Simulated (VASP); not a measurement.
# Te2Pt in VASP: single point with PBEsol

Aim: the single point of Te2Pt with PBEsol.

Everything below comes from runs of VASP 6.6.1. Logs are shortened: lines on timing, memory, paths and dates and some standing lists are left out, and cuts for length are marked.

### Step 1. The cell of the first run

The cell holds a slab with vacuum, 12 atoms: a = 4.046 Å, b = 4.046 Å, c = 34.101 Å, α = 90.00°, β = 90.00°, γ = 120.00°.

### Step 2. Single point, PBEsol

INCAR reads:

```
  ALGO = Normal
  DIPOL = 0.5 0.5 0.500
  EDIFF = 1E-6
  ENCUT = 400
  GGA = PS
  GGA_COMPAT = F
  IDIPOL = 3
  ISIF = 2
  ISMEAR = 0
  LASPH = T
  LCHARG = T
  LDIPOL = T
  LELF = T
  LREAL = F
  LVACPOTAV = T
  LVHAR = T
  LWAVE = F
  NBANDS = 56
  NELM = 120
  NELMDL = -8
  PREC = Accurate
  SIGMA = 0.1
```

KPOINTS reads:

```
k-points
0
Gamma
  10 10 1
```

POSCAR reads:

```
Te2Pt
1.0
    4.0463346232      0.0000000003      0.0000000000
   -2.0231673118      3.5042285757      0.0000000000
    0.0000000000      0.0000000000     34.1010137870
Te Pt
8 4
Direct
    0.6666666667      0.3333333333      0.2347837701
    0.3333333333      0.6666666667      0.3132895188
    0.6666666667      0.3333333333      0.3852799726
    0.3333333333      0.6666666667      0.4642343123
    0.6666666667      0.3333333333      0.5357656881
    0.3333333333      0.6666666667      0.6147200308
    0.6666666667      0.3333333333      0.6867104806
    0.3333333333      0.6666666667      0.7652162255
    0.0000000000      0.0000000000      0.2745217559
    0.0000000000      0.0000000000      0.4246696251
    0.0000000000      0.0000000000      0.5753303774
    0.0000000000      0.0000000000      0.7254782427
```

Potentials or basis: VASP PAW PBE potentials, release 64 (Te, Pt).

Launch:

```console
$ cat potpaw_PBE.64/Te/POTCAR potpaw_PBE.64/Pt/POTCAR > POTCAR
$ mpirun -np 1 vasp_std > vasp.out
```

OUTCAR:

```text
EDIFF = 1E-6
   ENCUT = 400
   GGA = PS
   ISIF = 2
   ISMEAR = 0
   LASPH = T
   LREAL = F
   NELM = 120
   NELMDL = -8
   PREC = Accurate

 ion  position               nearest neighbor table
   1  0.667  0.333  0.235-   9 2.70   9 2.70   9 2.70   2 3.55   2 3.55   2 3.55
   2  0.333  0.667  0.313-   9 2.68   9 2.68   9 2.68   3 3.39   3 3.39   3 3.39   1 3.55   1 3.55
                             1 3.55
   3  0.667  0.333  0.385-  10 2.69  10 2.69  10 2.69   2 3.39   2 3.39   2 3.39   4 3.56   4 3.56
                             4 3.56
   4  0.333  0.667  0.464-  10 2.70  10 2.70  10 2.70   5 3.38   5 3.38   5 3.38   3 3.56   3 3.56
                             3 3.56
   5  0.667  0.333  0.536-  11 2.70  11 2.70  11 2.70   4 3.38   4 3.38   4 3.38   6 3.56   6 3.56
                             6 3.56
   6  0.333  0.667  0.615-  11 2.69  11 2.69  11 2.69   7 3.39   7 3.39   7 3.39   5 3.56   5 3.56
                             5 3.56
   7  0.667  0.333  0.687-  12 2.68  12 2.68  12 2.68   6 3.39   6 3.39   6 3.39   8 3.55   8 3.55
                             8 3.55
   8  0.333  0.667  0.765-  12 2.70  12 2.70  12 2.70   7 3.55   7 3.55   7 3.55
   9  0.000  0.000  0.275-   2 2.68   2 2.68   2 2.68   1 2.70   1 2.70   1 2.70
  10  0.000  0.000  0.425-   3 2.69   3 2.69   3 2.69   4 2.70   4 2.70   4 2.70
  11  0.000  0.000  0.575-   6 2.69   6 2.69   6 2.69   5 2.70   5 2.70   5 2.70
  12  0.000  0.000  0.725-   7 2.68   7 2.68   7 2.68   8 2.70   8 2.70   8 2.70

  LATTYP: Found a hexagonal cell.
 ALAT       =     4.0463346232
 C/A-ratio  =     8.4276306738

  Lattice vectors:

 A1 = (   4.0463346232,   0.0000000003,   0.0000000000)
 A2 = (  -2.0231673118,   3.5042285757,   0.0000000000)
 A3 = (   0.0000000000,   0.0000000000,  34.1010137870)

Analysis of symmetry for initial positions (statically):
=====================================================================
 Subroutine PRICEL returns:
 Original cell was already a primitive cell.

 Routine SETGRP: Setting up the symmetry group for a
 hexagonal supercell.

 Subroutine GETGRP returns: Found 12 space group operations
 (whereof 12 operations were pure point group operations)
 out of a pool of 24 trial point group operations.

The static configuration has the point symmetry D_3d.

Analysis of symmetry for dynamics (positions and initial velocities):
=====================================================================
 Subroutine PRICEL returns:
 Original cell was already a primitive cell.

 Routine SETGRP: Setting up the symmetry group for a
 hexagonal supercell.

[... 131 lines left out ...]
   IMIX   =      4    mixing-type and parameters
     AMIX     =   0.40;   BMIX     =  1.00
     AMIX_MAG =   1.60;   BMIX_MAG =  1.00
  volume/ion in A,a.u.               =      40.29       271.92
  Fermi-wavevector in a.u.,A,eV,Ry     =   0.927745  1.753184 11.710677  0.860711
  Thomas-Fermi vector in A             =   2.053847
   LORBIT       =      0    0 simple, 1 ext, 2 COOP (PROOUT), +10 PAW based schemes
   GGA     = PS    functional components
   LHFCALC =     F    Hartree Fock is set to
   AEXX    =    0.0000 exact exchange contribution
   IVDW    =     0    specifies the selected vdW correction
   LEPSILON=     F    determine dielectric tensor
   LRPA    =     F    only Hartree local field effects (RPA)
 non-spin polarized calculation
 Gauss-broadening in eV      SIGMA  =   0.10
  energy-cutoff  :      400.00
  volume of cell :      483.53
 maximum number of plane-waves:      8883
 NGX is ok and might be reduce to    28

 dipolmoment           0.000000      0.000000     -0.000000 electrons x Angstroem

 number of electron      88.0000008 magnetization

 dipolmoment           0.000000      0.000000      0.000000 electrons x Angstroem

 Free energy of the ion-electron system (eV)
  ---------------------------------------------------
  ext. energy  EPLUGINS =         0.00000000
  ---------------------------------------------------
  free energy    TOTEN  =       -60.71062534 eV

  energy without entropy =      -60.67657704  energy(sigma->0) =      -60.69360119

 E-fermi :   3.4330     XC(G=0):  -6.8763

 val. band max:        3.3875353801   @ k =   0.3000   0.3000   0.0000
 cond. band min:       3.4442724413   @ k =   0.3000   0.1000   0.0000
 fundamental gap:      0.0567370611
 Fermi energy:         3.4330221423

 k-point     1 :       0.0000    0.0000    0.0000
  band No.  band energies     occupation
      1     -10.6212      2.00000
      2     -10.4078      2.00000
      3     -10.0993      2.00000
      4      -9.8035      2.00000
      5      -8.7824      2.00000
      6      -8.2090      2.00000
[... 815 lines left out ...]
     55       8.0203      0.00000
     56       8.7011      0.00000

------------------------ aborting loop because EDIFF is reached ----------------------------------------

  FORCE on cell =-STRESS in cart. coord.  units (eV):
  Direction    XX          YY          ZZ          XY          YZ          ZX
  --------------------------------------------------------------------------------------
  -------------------------------------------------------------------------------------
  Total       -1.8865948     -1.8865948     -0.0773901     -0.0000000      0.0000000      0.0000000
  in kB       -6.2512620     -6.2512620     -0.2564332     -0.0000000      0.0000000      0.0000000
  external PRESSURE =      -4.2529858 kB  Pullay stress =       0.0000000 kB

 VOLUME and BASIS-vectors are now :
 -----------------------------------------------------------------------------
  energy-cutoff  :      400.00
  volume of cell :      483.53
      direct lattice vectors                 reciprocal lattice vectors
     4.046334623  0.000000000  0.000000000     0.247137247  0.142684756  0.000000000
    -2.023167312  3.504228576  0.000000000    -0.000000000  0.285369512  0.000000000
     0.000000000  0.000000000 34.101013787     0.000000000  0.000000000  0.029324641

 POSITION                                       TOTAL-FORCE (eV/Angst)
 -----------------------------------------------------------------------------------
      2.02317      1.16808      8.00636         0.000000     -0.000000     -0.009341
     -0.00000      2.33615     10.68349         0.000000     -0.000000      0.009498
      2.02317      1.16808     13.13844        -0.000000      0.000000      0.008040
     -0.00000      2.33615     15.83086         0.000000     -0.000000     -0.000149
      2.02317      1.16808     18.27015        -0.000000      0.000000      0.000149
     -0.00000      2.33615     20.96258         0.000000     -0.000000     -0.008040
      2.02317      1.16808     23.41752        -0.000000      0.000000     -0.009498
     -0.00000      2.33615     26.09465         0.000000      0.000000      0.009341
      0.00000      0.00000      9.36147         0.000000     -0.000000     -0.004100
      0.00000      0.00000     14.48166         0.000000     -0.000000      0.006794
      0.00000      0.00000     19.61935         0.000000     -0.000000     -0.006794
      0.00000      0.00000     24.73954         0.000000     -0.000000      0.004100
 -----------------------------------------------------------------------------------
    total drift:                               -0.000000      0.000000     -0.000007

  FREE ENERGIE OF THE ION-ELECTRON SYSTEM (eV)
  ---------------------------------------------------
  free  energy   TOTEN  =       -60.7106253367 eV

  energy  without entropy=      -60.6765770422  energy(sigma->0) =      -60.69360119

 vacuum level on the upper side and lower side of the slab         7.885         7.885
```

stdout:

```text
POSCAR found type information on POSCAR TePt
 POSCAR found :  2 types and      12 ions
 scaLAPACK will be used
 -----------------------------------------------------------------------------
[... 23 lines left out ...]
|     Did not find any points to average over, which means that no vacuum     |
|     field-free region was found. Please increase the size of  your cell     |
|     in the dimension of the dipole correction to obtain accurate            |
|     workfunction values.                                                    |
|                                                                             |
 -----------------------------------------------------------------------------
```

It took 17 min on 1 thread of Oxide Virtual Turin-like, shared host; peak memory 0.52 GiB.

Results:

```yaml
Free_energy: -60.7106 eV
Largest_force: 0.009 eV/Å
Band_gap_on_the_k_mesh: zero (bands 44 and 45 overlap by 1.15 eV)
```

Forces in eV/Å, atoms in the order of the input:
```
Te   0.000  0.000 -0.009
Te   0.000  0.000  0.009
Te   0.000  0.000  0.008
Te   0.000  0.000  0.000
Te   0.000  0.000  0.000
Te   0.000  0.000 -0.008
Te   0.000  0.000 -0.009
Te   0.000  0.000  0.009
Pt   0.000  0.000 -0.004
Pt   0.000  0.000  0.007
Pt   0.000  0.000 -0.007
Pt   0.000  0.000  0.004
```

Caveat: the PAW data sets were made with another functional, which shifts forces and pressure a little; spin-orbit coupling is left out, which moves the levels of the heavy elements.

The gap in the log of VASP goes by the Fermi energy; the results here count the filled bands.